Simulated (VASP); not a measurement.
# CsH in VASP: notebook

CsH is run at these levels: PBE, r2SCAN; tasks: single point, relaxation of cell and atoms.

Program: VASP 6.6.1. These are calculated values, not measurements. Logs are shortened: lines on timing, memory, paths and dates and some standing lists are left out, and cuts for length are marked.

## Step 1: The cell of the first run

The typed cell holds 4 atoms: a = 5.350 Å, b = 5.350 Å, c = 6.406 Å, α = 90.00°, β = 90.00°, γ = 120.00°.

## Step 2: Single point, PBE

Contents of INCAR:

```
SYSTEM = CsH
PREC = Accurate
ENCUT = 520
EDIFF = 1E-6
ISMEAR = -1
SIGMA = 0.02
LREAL = .FALSE.
LASPH = .TRUE.
NELM = 100
ALGO = Normal
ISIF = 2
LWAVE = .FALSE.
LCHARG = .FALSE.
GGA = PE
NBANDS = 18
```

Contents of KPOINTS:

```
regular mesh
0
G
  6 6 4
  0 0 0
```

Contents of POSCAR:

```
CsH
1.0
    5.3498217382      0.0000000000      0.0000000000
   -2.6749108691      4.6330815310      0.0000000000
    0.0000000000      0.0000000000      6.4062056747
Cs H
2 2
Direct
    0.3333333333      0.6666666667     -0.0624858665
    0.6666666667      0.3333333333      0.4375141335
    0.3333333333      0.6666666667      0.4374858665
    0.6666666667      0.3333333333      0.9374858665
```

Potentials or basis: VASP PAW PBE potentials, release 64 (Cs_sv, H).

Run with:

```console
> cat potpaw_PBE.64/Cs_sv/POTCAR potpaw_PBE.64/H/POTCAR > POTCAR
> mpirun -np 1 vasp_std > vasp.out
```

OUTCAR:

```text
SYSTEM = CsH
   PREC = Accurate
   ENCUT = 520
   EDIFF = 1E-6
   ISMEAR = -1
   LREAL = .FALSE.
   LASPH = .TRUE.
   NELM = 100
   ISIF = 2
   GGA = PE

 ion  position               nearest neighbor table
   1  0.333  0.667  0.938-
   2  0.667  0.333  0.438-
   3  0.333  0.667  0.437-
   4  0.667  0.333  0.937-

  LATTYP: Found a hexagonal cell.
 ALAT       =     5.3498217382
 C/A-ratio  =     1.1974615208

  Lattice vectors:

 A1 = (   5.3498217382,   0.0000000000,   0.0000000000)
 A2 = (  -2.6749108691,   4.6330815310,   0.0000000000)
 A3 = (   0.0000000000,   0.0000000000,   6.4062056747)

Analysis of symmetry for initial positions (statically):
=====================================================================
 Subroutine PRICEL returns:
 Original cell was already a primitive cell.

 Routine SETGRP: Setting up the symmetry group for a
 hexagonal supercell.

 Subroutine GETGRP returns: Found 12 space group operations
 (whereof  6 operations were pure point group operations)
 out of a pool of 24 trial point group operations.

The static configuration has the point symmetry C_3v.
 The point group associated with its full space group is C_6v.

Analysis of symmetry for dynamics (positions and initial velocities):
=====================================================================
 Subroutine PRICEL returns:
 Original cell was already a primitive cell.

 Routine SETGRP: Setting up the symmetry group for a
 hexagonal supercell.

 Subroutine GETGRP returns: Found 12 space group operations
 (whereof  6 operations were pure point group operations)
 out of a pool of 24 trial point group operations.

The dynamic configuration has the point symmetry C_3v.
 The point group associated with its full space group is C_6v.

 Subroutine INISYM returns: Found 12 space group operations
 (whereof  6 operations are pure point group operations),
 and found     1 'primitive' translations

----------------------------------------------------------------------------------------

                                     Primitive cell

  volume of cell :     158.7852

  direct lattice vectors                    reciprocal lattice vectors
     5.349821738  0.000000000  0.000000000     0.186922116  0.107919534  0.000000000
    -2.674910869  4.633081531  0.000000000     0.000000000  0.215839068  0.000000000
     0.000000000  0.000000000  6.406205675     0.000000000  0.000000000  0.156098641

  length of vectors
     5.349821738  5.349821738  6.406205675     0.215839068  0.215839068  0.156098641

  position of ions in fractional coordinates (direct lattice)
     0.333333333  0.666666667  0.937514134
     0.666666667  0.333333333  0.437514134
     0.333333333  0.666666667  0.437485866
     0.666666667  0.333333333  0.937485866

  ion indices of the primitive-cell ions
   primitive index   ion index
                 1           1
                 2           2
                 3           3
                 4           4

----------------------------------------------------------------------------------------

 KPOINTS: regular mesh

Automatic generation of k-mesh.
 Grid dimensions read from file:
 generate k-points for:    6    6    4

 Generating k-lattice:

  Cartesian coordinates                     Fractional coordinates (reciprocal lattice)
     0.031153686  0.017986589  0.000000000     0.166666667  0.000000000  0.000000000
     0.000000000  0.035973178  0.000000000     0.000000000  0.166666667  0.000000000
     0.000000000  0.000000000  0.039024660     0.000000000  0.000000000  0.250000000

  Length of vectors
     0.035973178  0.035973178  0.039024660

  Shift w.r.t. Gamma in fractional coordinates (k-lattice)
     0.000000000  0.000000000  0.000000000

 Subroutine IBZKPT returns following result:
 ===========================================

 Found     21 irreducible k-points:

 Following reciprocal coordinates:
            Coordinates               Weight
  0.000000  0.000000  0.000000      1.000000
  0.166667  0.000000  0.000000      6.000000
  0.333333  0.000000  0.000000      6.000000
  0.500000  0.000000  0.000000      3.000000
  0.166667  0.166667  0.000000      6.000000
  0.333333  0.166667  0.000000     12.000000
[... 13 lines left out ...]
  0.333333  0.166667  0.500000     12.000000
  0.333333  0.333333  0.500000      2.000000
   k-points           NKPTS =     21   k-points in BZ     NKDIM =     21   number of bands    NBANDS=     18
   number of dos      NEDOS =    301   number of ions     NIONS =      4
   total plane-waves  NPLWV =  76800
   dimension x,y,z NGX =    40 NGY =   40 NGZ =   48
   dimension x,y,z NGXF=    80 NGYF=   80 NGZF=   96
   ions per type =               2   2
   NGX,Y,Z   is equivalent  to a cutoff of  12.43, 12.43, 12.46 a.u.
   NGXF,Y,Z  is equivalent  to a cutoff of  24.86, 24.86, 24.91 a.u.
 SYSTEM =  CsH
   PREC   = accura    normal or accurate (medium, high low for compatibility)
   ISTART =      0    job   : 0-new  1-cont  2-samecut
   ICHARG =      2    charge: 1-file 2-atom 10-const
   ISPIN  =      1    spin polarized calculation?
   LNONCOLLINEAR =      F non collinear calculations
   LSORBIT =      F    spin-orbit coupling
   LASPH  =      T    aspherical Exc in radial PAW
   ENCUT  =  520.0 eV  38.22 Ry    6.18 a.u.   9.95  9.95 11.91*2*pi/ulx,y,z
   NELM   =    100;   NELMIN=  2; NELMDL= -5     # of ELM steps
   EDIFF  = 0.1E-05   stopping-criterion for ELM
   LREAL  =      F    real-space projection
   EDIFFG = 0.1E-04   stopping-criterion for IOM
   NSW    =      0    number of steps for IOM
   IBRION =     -1    ionic relax: 0-MD 1-quasi-New 2-CG
   NFREE  =      0    steps in history (QN), initial steepest desc. (CG)
   ISIF   =      2    stress and relaxation
   ISYM   =      2    0-nonsym 1-usesym 2-fastsym
   POTIM  = 0.5000    time-step for ionic-motion
   TEBEG  =    0.0;   TEEND  =   0.0 temperature during run
   PSTRESS=    0.0 pullay stress
   NELECT =      20.0000    total number of electrons
   NUPDOWN=      -1.0000    fix difference up-down
   EMIN   =  10.00;   EMAX   =-10.00  energy-range for DOS
   EFERMI =   0.00;   METHOD = LEGACY
   ISMEAR =    -1;   SIGMA  =   0.02  broadening in eV -4-tet -1-fermi 0-gaus
   EFERMI_NEDOS =   21; number of points for ismear=-14 and -15
   IALGO  =     38    algorithm
   IMIX   =      4    mixing-type and parameters
     AMIX     =   0.40;   BMIX     =  1.00
     AMIX_MAG =   1.60;   BMIX_MAG =  1.00
  volume/ion in A,a.u.               =      39.70       267.88
  Fermi-wavevector in a.u.,A,eV,Ry     =   0.820631  1.550768  9.162651  0.673436
  Thomas-Fermi vector in A             =   1.931648
   LORBIT       =      0    0 simple, 1 ext, 2 COOP (PROOUT), +10 PAW based schemes
   GGA     = PE    functional components
   LHFCALC =     F    Hartree Fock is set to
   AEXX    =    0.0000 exact exchange contribution
   IVDW    =     0    specifies the selected vdW correction
   LEPSILON=     F    determine dielectric tensor
   LRPA    =     F    only Hartree local field effects (RPA)
 non-spin polarized calculation
  energy-cutoff  :      520.00
  volume of cell :      158.79
 maximum number of plane-waves:      4320
 NGX is ok and might be reduce to    40
   NGX = 19   NGY = 19   NGZ = 23

 number of electron      19.9999999 magnetization

 Free energy of the ion-electron system (eV)
  ---------------------------------------------------
  ext. energy  EPLUGINS =         0.00000000
  ---------------------------------------------------
  free energy    TOTEN  =        -9.01588369 eV

  energy without entropy =       -9.01588369  energy(sigma->0) =       -9.01588369

 E-fermi :  -0.2530     XC(G=0):  -6.3077

 val. band max:       -0.6973657853   @ k =   0.3333   0.3333   0.5000
 cond. band min:       2.2709194021   @ k =   0.3333   0.0000   0.2500
 fundamental gap:      2.9682851874
 Fermi energy:        -0.2530019854

 k-point     1 :       0.0000    0.0000    0.0000
  band No.  band energies     occupation
      1     -21.9352      2.00000
      2     -21.8474      2.00000
      3      -9.0352      2.00000
      4      -8.7785      2.00000
      5      -8.7785      2.00000
      6      -8.5791      2.00000
[... 10 lines left out ...]
     17       4.6233      0.00000
     18       4.9550      0.00000

 k-point     2 :       0.1667    0.0000    0.0000
  band No.  band energies     occupation
      1     -21.9285      2.00000
      2     -21.8510      2.00000
      3      -8.9982      2.00000
      4      -8.8169      2.00000
      5      -8.8015      2.00000
      6      -8.6296      2.00000
[... 10 lines left out ...]
     17       4.8346      0.00000
     18       5.0454      0.00000

 k-point     3 :       0.3333    0.0000    0.0000
  band No.  band energies     occupation
      1     -21.9120      2.00000
      2     -21.8613      2.00000
      3      -8.9030      2.00000
      4      -8.8960      2.00000
      5      -8.8422      2.00000
      6      -8.7209      2.00000
[... 10 lines left out ...]
     17       5.4769      0.00000
     18       6.0194      0.00000

 k-point     4 :       0.5000    0.0000    0.0000
  band No.  band energies     occupation
      1     -21.8997      2.00000
      2     -21.8706      2.00000
      3      -8.9368      2.00000
      4      -8.8608      2.00000
      5      -8.8269      2.00000
      6      -8.7621      2.00000
[... 312 lines left out ...]
      4      -8.9862      2.00000
      5      -8.7129      2.00000
      6      -8.7129      2.00000
[... 10 lines left out ...]
     17       6.1779      0.00000
     18       6.1779      0.00000

 k-point    20 :       0.3333    0.1667    0.5000
  band No.  band energies     occupation
      1     -21.8848      2.00000
      2     -21.8848      2.00000
      3      -9.0579      2.00000
      4      -9.0579      2.00000
      5      -8.7431      2.00000
      6      -8.7431      2.00000
[... 10 lines left out ...]
     17       6.0020      0.00000
     18       6.0020      0.00000

 k-point    21 :       0.3333    0.3333    0.5000
  band No.  band energies     occupation
      1     -21.8840      2.00000
      2     -21.8840      2.00000
      3      -9.0664      2.00000
      4      -9.0664      2.00000
      5      -8.7761      2.00000
      6      -8.7761      2.00000
[... 10 lines left out ...]
     17       5.3126      0.00000
     18       5.3126      0.00000

------------------------ aborting loop because EDIFF is reached ----------------------------------------

  FORCE on cell =-STRESS in cart. coord.  units (eV):
  Direction    XX          YY          ZZ          XY          YZ          ZX
  --------------------------------------------------------------------------------------
  -------------------------------------------------------------------------------------
  Total       -0.0138198     -0.0138198      0.0013908      0.0000000     -0.0000000      0.0000000
  in kB       -0.1394443     -0.1394443      0.0140338      0.0000000     -0.0000000      0.0000000
  external PRESSURE =      -0.0882850 kB  Pullay stress =       0.0000000 kB

 VOLUME and BASIS-vectors are now :
 -----------------------------------------------------------------------------
  energy-cutoff  :      520.00
  volume of cell :      158.79
      direct lattice vectors                 reciprocal lattice vectors
     5.349821738  0.000000000  0.000000000     0.186922116  0.107919534  0.000000000
    -2.674910869  4.633081531  0.000000000     0.000000000  0.215839068  0.000000000
     0.000000000  0.000000000  6.406205675     0.000000000  0.000000000  0.156098641

 POSITION                                       TOTAL-FORCE (eV/Angst)
 -----------------------------------------------------------------------------------
     -0.00000      3.08872      6.00591         0.000000     -0.000000     -0.000086
      2.67491      1.54436      2.80281        -0.000000      0.000000     -0.000086
     -0.00000      3.08872      2.80262        -0.000000      0.000000      0.000086
      2.67491      1.54436      6.00573        -0.000000      0.000000      0.000086
 -----------------------------------------------------------------------------------
    total drift:                               -0.000000      0.000000     -0.000004

  FREE ENERGIE OF THE ION-ELECTRON SYSTEM (eV)
  ---------------------------------------------------
  free  energy   TOTEN  =        -9.0158836895 eV

  energy  without entropy=       -9.0158836895  energy(sigma->0) =       -9.01588369
```

It took 32 s on 1 thread of AMD EPYC 9R45 (Zen 5), shared host; peak memory 0.23 GiB.

Results:

```
Free energy            : -9.0159 eV
Pressure               : 0.0 GPa
Band gap on the k mesh : 2.97 eV, indirect (least direct gap 3.09 eV)
```

Levels at points of the mesh, in eV from the valence-band top:
| k point | band 8 | band 9 | band 10 | band 11 | band 12 | band 13 |
| --- | --- | --- | --- | --- | --- | --- |
| (0.00, 0.00, 0.00) | -7.73 | -1.28 | -0.75 | 4.20 | 4.49 | 4.49 |
| (0.50, 0.00, 0.00) | -7.86 | -0.55 | -0.42 | 3.03 | 3.94 | 4.59 |
| (0.00, 0.00, 0.50) | -7.98 | -0.59 | -0.59 | 4.21 | 4.21 | 4.29 |
| (0.50, 0.00, 0.50) | -7.82 | -0.08 | -0.08 | 3.00 | 3.00 | 4.86 |

Caveat: spin-orbit coupling is left out, which moves the levels of the heavy elements. A k mesh can miss the band edges.

## Step 3: Single point, r2SCAN

This run uses another cell than the first one, of 39.21 Å³/atom, 0.988 times its volume.

Contents of POSCAR:

```
CsH
1.0
    5.3394202416      0.0000000000      0.0000000000
   -2.6697101208      4.6240735707      0.0000000000
    0.0000000000      0.0000000000      6.3516047430
Cs H
2 2
Direct
    0.3333333333      0.6666666667     -0.0624994628
    0.6666666667      0.3333333333      0.4375005372
    0.3333333333      0.6666666667      0.4374994628
    0.6666666667      0.3333333333      0.9374994628
```

Contents of INCAR.step1:

```
  PREC = Accurate
  ENCUT = 520
  ISMEAR = 0
  SIGMA = 0.01
  LREAL = F
  LASPH = T
  NELM = 100
  NBANDS = 18
  GGA = PE
  ALGO = Normal
  EDIFF = 1E-4
  LWAVE = T
  LCHARG = F
```

Contents of INCAR.step2:

```
  PREC = Accurate
  ENCUT = 520
  EDIFF = 1E-6
  ISMEAR = 0
  SIGMA = 0.01
  LREAL = F
  LASPH = T
  NELM = 100
  ALGO = Normal
  ISIF = 2
  LWAVE = F
  LCHARG = F
  METAGGA = R2SCAN
  LMIXTAU = T
  NBANDS = 18
  ISTART = 1
```

Contents of KPOINTS:

```
regular mesh
0
Gamma
  6 6 4
```

Potentials or basis: VASP PAW PBE potentials, release 64 (Cs_sv, H).

Run with:

```console
> cat potpaw_PBE.64/Cs_sv/POTCAR potpaw_PBE.64/H/POTCAR > POTCAR
> cp INCAR.step1 INCAR
> mpirun -np 1 vasp_std > vasp.out
> cp INCAR.step2 INCAR
> mpirun -np 1 vasp_std > vasp.out
```

OUTCAR:

```text
PREC = Accurate
   ENCUT = 520
   EDIFF = 1E-6
   ISMEAR = 0
   LREAL = F
   LASPH = T
   NELM = 100
   ISIF = 2
   METAGGA = R2SCAN
   ISTART = 1

 ion  position               nearest neighbor table
   1  0.333  0.667  0.938-
   2  0.667  0.333  0.438-
   3  0.333  0.667  0.437-
   4  0.667  0.333  0.937-

  LATTYP: Found a hexagonal cell.
 ALAT       =     5.3394202416
 C/A-ratio  =     1.1895682407

  Lattice vectors:

 A1 = (   5.3394202416,   0.0000000000,   0.0000000000)
 A2 = (  -2.6697101208,   4.6240735707,   0.0000000000)
 A3 = (   0.0000000000,   0.0000000000,   6.3516047430)

Analysis of symmetry for initial positions (statically):
=====================================================================
 Subroutine PRICEL returns:
 Original cell was already a primitive cell.

 Routine SETGRP: Setting up the symmetry group for a
 hexagonal supercell.
[... 165 lines left out ...]
  ---------------------------------------------------
  free energy    TOTEN  =       -57.81098111 eV

  energy without entropy =      -57.81098111  energy(sigma->0) =      -57.81098111

 E-fermi :  -0.7406     XC(G=0):  -6.6437

 val. band max:       -0.8598937720   @ k =   0.3333   0.3333   0.5000
 cond. band min:       2.3385601934   @ k =   0.3333   0.0000   0.2500
 fundamental gap:      3.1984539654
 Fermi energy:        -0.7406478237

 k-point     1 :       0.0000    0.0000    0.0000
  band No.  band energies     occupation
      1     -22.7347      2.00000
      2     -22.6361      2.00000
      3      -9.4649      2.00000
      4      -9.2070      2.00000
      5      -9.2070      2.00000
      6      -8.9972      2.00000
[... 418 lines left out ...]
      5      -9.2017      2.00000
      6      -9.2017      2.00000
[... 10 lines left out ...]
     17       5.7004      0.00000
     18       5.7004      0.00000

------------------------ aborting loop because EDIFF is reached ----------------------------------------

  FORCE on cell =-STRESS in cart. coord.  units (eV):
  Direction    XX          YY          ZZ          XY          YZ          ZX
  --------------------------------------------------------------------------------------
  -------------------------------------------------------------------------------------
  Total        0.0120185      0.0120185      0.0245870      0.0000000     -0.0000000      0.0000000
  in kB        0.1227885      0.1227885      0.2511967      0.0000000     -0.0000000      0.0000000
  external PRESSURE =       0.1655912 kB  Pullay stress =       0.0000000 kB

 VOLUME and BASIS-vectors are now :
 -----------------------------------------------------------------------------
  energy-cutoff  :      520.00
  volume of cell :      156.82
      direct lattice vectors                 reciprocal lattice vectors
     5.339420242  0.000000000  0.000000000     0.187286251  0.108129767  0.000000000
    -2.669710121  4.624073571  0.000000000     0.000000000  0.216259535  0.000000000
     0.000000000  0.000000000  6.351604743     0.000000000  0.000000000  0.157440527

 POSITION                                       TOTAL-FORCE (eV/Angst)
 -----------------------------------------------------------------------------------
     -0.00000      3.08272      5.95463        -0.000000     -0.000000      0.000000
      2.66971      1.54136      2.77883         0.000000      0.000000      0.000000
     -0.00000      3.08272      2.77882        -0.000000      0.000000     -0.000000
      2.66971      1.54136      5.95463        -0.000000      0.000000      0.000000
 -----------------------------------------------------------------------------------
    total drift:                               -0.000000      0.000000      0.000598

  FREE ENERGIE OF THE ION-ELECTRON SYSTEM (eV)
  ---------------------------------------------------
  free  energy   TOTEN  =       -57.8109811128 eV

  energy  without entropy=      -57.8109811128  energy(sigma->0) =      -57.81098111
```

It took 2 min on 1 thread of AMD EPYC 9R45 (Zen 5), shared host; peak memory 0.27 GiB.

What came out:

```
Free energy            : -57.8110 eV
Pressure               : 0.0 GPa
Band gap on the k mesh : 3.20 eV, indirect (least direct gap 3.37 eV)
```

Caveat: the PAW data sets were made with another functional, which shifts forces and pressure a little; spin-orbit coupling is left out, which moves the levels of the heavy elements. r2SCAN opens gaps a little over a GGA but as a rule still falls short of measured ones.

(Continued in part 2 of 2.)
